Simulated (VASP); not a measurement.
Wanted: the native input for a VASP 6.6.1 run.

```
Task                   : single point
Functional             : r2SCAN
Potentials or basis    : VASP PAW PBE potentials, release 64 (Tl_d, Sr_sv, Co)
Cutoff                 : 520 eV
k mesh                 : 9 × 9 × 9
Occupations            : methfessel-paxton, width 0.2331 eV
Spin                   : no spin polarisation
Dipole correction      : no
Further INCAR settings : ALGO = Normal; EDIFF = 1e-06; NBANDS = 35
```

SrTl2Co2:

```
Tl Sr Co
1.0
     0.00000    4.10052    0.00000
     4.10052    0.00000    0.00000
     2.05026    2.05026   -6.27400
Tl Sr Co
2 1 2
Cartesian
  2.0503 2.0503 -1.8508
  4.1005 4.1005 -4.4232
  0.0000 0.0000 0.0000
  2.0503 4.1005 -3.1370
  4.1005 2.0503 -3.1370
```

These files were run (other wordings do the same):

POSCAR

```
SrTl2Co2
1.0
    0.0000000000      4.1005230000      0.0000000000
    4.1005230000      0.0000000000      0.0000000000
    2.0502610000      2.0502610000     -6.2739950000
Tl Sr Co
2 1 2
Direct
    0.3525000000      0.3525000000      0.2950000000
    0.6475000000      0.6475000000      0.7050000000
    0.0000000000      0.0000000000      0.0000000000
    0.7500000000      0.2500000000      0.5000000000
    0.2500000000      0.7500000000      0.5000000000
```

INCAR.step1

```
SYSTEM = SrTl2Co2
PREC = Accurate ; ENCUT = 520
ISMEAR = 1 ; SIGMA = 0.2331
LREAL = .False. ; LASPH = .True.
NELM = 100 ; NBANDS = 35
GGA = PE ; ALGO = Normal
EDIFF = 1E-4 ; LWAVE = .True.
LCHARG = .False.
```

INCAR.step2

```
SYSTEM = SrTl2Co2
PREC = Accurate ; ENCUT = 520
EDIFF = 1E-6 ; ISMEAR = 1
SIGMA = 0.2331 ; LREAL = .False.
LASPH = .True. ; NELM = 100
ALGO = Normal ; ISIF = 2
LWAVE = .False. ; LCHARG = .False.
METAGGA = R2SCAN ; LMIXTAU = .True.
NBANDS = 35 ; ISTART = 1
```

KPOINTS

```
regular mesh
0
Gamma
  9 9 9
  0 0 0
```

Potentials or basis: VASP PAW PBE potentials, release 64 (Tl_d, Sr_sv, Co).

Run with:

```bash
$ cat potpaw_PBE.64/Tl_d/POTCAR potpaw_PBE.64/Sr_sv/POTCAR potpaw_PBE.64/Co/POTCAR > POTCAR
$ cp INCAR.step1 INCAR
$ mpirun -np 1 vasp_std > vasp.out
$ cp INCAR.step2 INCAR
$ mpirun -np 1 vasp_std > vasp.out
```

Results of the run:

- Pressure: 9.9 GPa
- Largest force: 2.338 eV/Å
- Band gap on the k mesh: zero (bands 27 and 28 overlap by 1.17 eV)

Caveat: the stress differs along the axes, from 5 to 12 GPa; the PAW data sets were made with another functional, which shifts forces and pressure a little; spin-orbit coupling is left out, which moves the levels of the heavy elements; the run has no spin polarisation.

Wall time 8.5 min on 1 thread of Intel(R) Xeon(R) 6975P-C (Granite Rapids) (shared host), peak memory 0.41 GiB.
